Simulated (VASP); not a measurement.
Write the native input for VASP 6.6.1 that does the following.

| Item | Value |
| --- | --- |
| Task | single point |
| Functional | PBEsol |
| Potentials or basis | VASP PAW PBE potentials, release 64 (Zr_sv, O) |
| Cutoff | 600 eV |
| k mesh | 8 × 8 × 8 |
| Occupations | gaussian, width 0.05 eV |
| Spin | no spin polarisation |
| Dipole correction | no |
| Further INCAR settings | ALGO = Normal; EDIFF = 1e-06; NBANDS = 19 |

The structure of ZrO2 lies in POSCAR:

```
ZrO2
1.0
    0.0000000000      2.5321097287      2.5321097287
    2.5321097287      0.0000000000      2.5321097287
    2.5321097287      2.5321097287      0.0000000000
Zr O
1 2
Direct
    0.0000000000      0.0000000000      0.0000000000
    0.2251195617      0.2251195617      0.2748804383
    0.7748804383      0.7748804383      0.7251195617
```

This cell differs from its parent crystal: mode 4 frozen in at +0.000 Å and mode 9 at -0.126 Å (largest displacements).

The input as run:

INCAR

```
SYSTEM = ZrO2
ALGO = Normal
EDIFF = 1E-6
ENCUT = 600
GGA = PS
GGA_COMPAT = .FALSE.
ISIF = 2
ISMEAR = 0
LASPH = .TRUE.
LCHARG = .FALSE.
LREAL = .FALSE.
LWAVE = .FALSE.
NBANDS = 19
NELM = 120
PREC = Accurate
SIGMA = 0.05
```

KPOINTS

```
k-points
0
G
  8 8 8
  0 0 0
```

Potentials or basis: VASP PAW PBE potentials, release 64 (Zr_sv, O).

Run with:

```console
$ cat potpaw_PBE.64/Zr_sv/POTCAR potpaw_PBE.64/O/POTCAR > POTCAR
$ mpirun -np 1 vasp_std > vasp.out
```

Results of the run:

```json
{
 "Pressure": "3.8 GPa",
 "Largest force": "2.550 eV/Å",
 "Band gap on the k mesh": "3.13 eV, indirect (least direct gap 3.41 eV)"
}
```

Caveat: the cell differs from its parent crystal (mode 4 frozen in at +0.000 Å and mode 9 at -0.126 Å (largest displacements)); the PAW data sets were made with another functional, which shifts forces and pressure a little.

Run time: 34 s on 1 thread of Intel(R) Xeon(R) 6975P-C (Granite Rapids), on a shared host, peak memory 0.21 GiB.
